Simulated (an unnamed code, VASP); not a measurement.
**One calculation of ZrC, two programs**

Contents of INCAR:

```
ALGO = Normal
EDIFF = 1E-7
EDIFFG = -0.05
ENCUT = 600
GGA = CA
GGA_COMPAT = False
IBRION = 2
ISIF = 3
ISMEAR = 0
LASPH = True
LCHARG = False
LREAL = False
LWAVE = False
NELM = 120
NELMIN = 4
NSW = 100
PREC = Accurate
SIGMA = 0.1
```

Contents of KPOINTS:

```
k-points
0
Gamma
  8 8 8
```

POSCAR

```
ZrC
1.0
    0.0000000000      2.3502110000      2.3502110000
    2.3502110000      0.0000000000      2.3502110000
    2.3502110000      2.3502110000      0.0000000000
Zr C
1 1
Direct
    0.5000000000      0.5000000000      0.5000000000
    0.0000000000      0.0000000000      0.0000000000
```

Input for the unnamed code:

```yaml
crystal:
  lattice:
    - [0.0, 2.350211, 2.350211]
    - [2.350211, 0.0, 2.350211]
    - [2.350211, 2.350211, 0.0]
  atoms:
    - { symbol: Zr, position: [0.5, 0.5, 0.5] }
    - { symbol: C, position: [0.0, 0.0, 0.0] }
basis:
  ecutwfc: 420
kpoints:
  mp_grid: { grid: [8, 8, 8] }
hamiltonian:
  xc: lda
  pseudopotentials: { kind: paw, paw: { folder: soft_1 } }
scf:
  occupations: { method: gaussian, width: 0.1 }
output:
  forces: true
  stress: true
  eigenvalues: true
relax:
  adjacent_minimum: "off"
  f_tol: 0.05
  max_steps: 80
  cell: { stress_tol: 0.5 }
```

Alike in both runs: task relaxation of cell and atoms; functional LDA; k mesh 8 × 8 × 8; occupations gaussian, width 0.1 eV; no spin polarisation.

|  | VASP | unnamed code |
| --- | --- | --- |
| version | VASP 6.6.1 | unnamed code |
| potentials or method | VASP PAW LDA potentials, release 64 (Zr_sv, C), cutoff 600 eV | scalar-relativistic, plane waves, PAW |
| valence electrons in the cell | 16 | 16 |

```csv
,VASP,unnamed code,unnamed code less VASP
"gap on the k mesh at the Fermi level, each at its own relaxed structure (eV)",none,none,-
relaxed volume (Å³/atom),12.54,12.50,-0.031
relaxed cell length with the largest relative difference (Å),3.285,3.282,-0.0027
```

LDA's correlation is that of Perdew and Zunger in VASP and of Perdew and Wang (1992) in the unnamed code. A gap of «none» marks a metal or a gap that the smearing closes.

Run times:

|  | unnamed code | VASP |
| --- | --- | --- |
| wall time | 1.9 s | not given |
| run on | 2 threads | 1 core |
| processor | Intel Xeon 6975P-C (Granite Rapids) | Intel Xeon Platinum 8375C (Ice Lake) |
| launch command | `dft run input.yaml --threads 2 --pin off --max-ram 5120MiB --backend cpu --events-out ev --progress --plain --runs-dir out` | `mpirun -np 1 vasp_std > vasp.out` |

Each run was timed once on a shared host, so it is rough. The unnamed code's time covers its whole relaxation, of 6 steps. The unnamed code was a development build. These times show the scale of the cost.
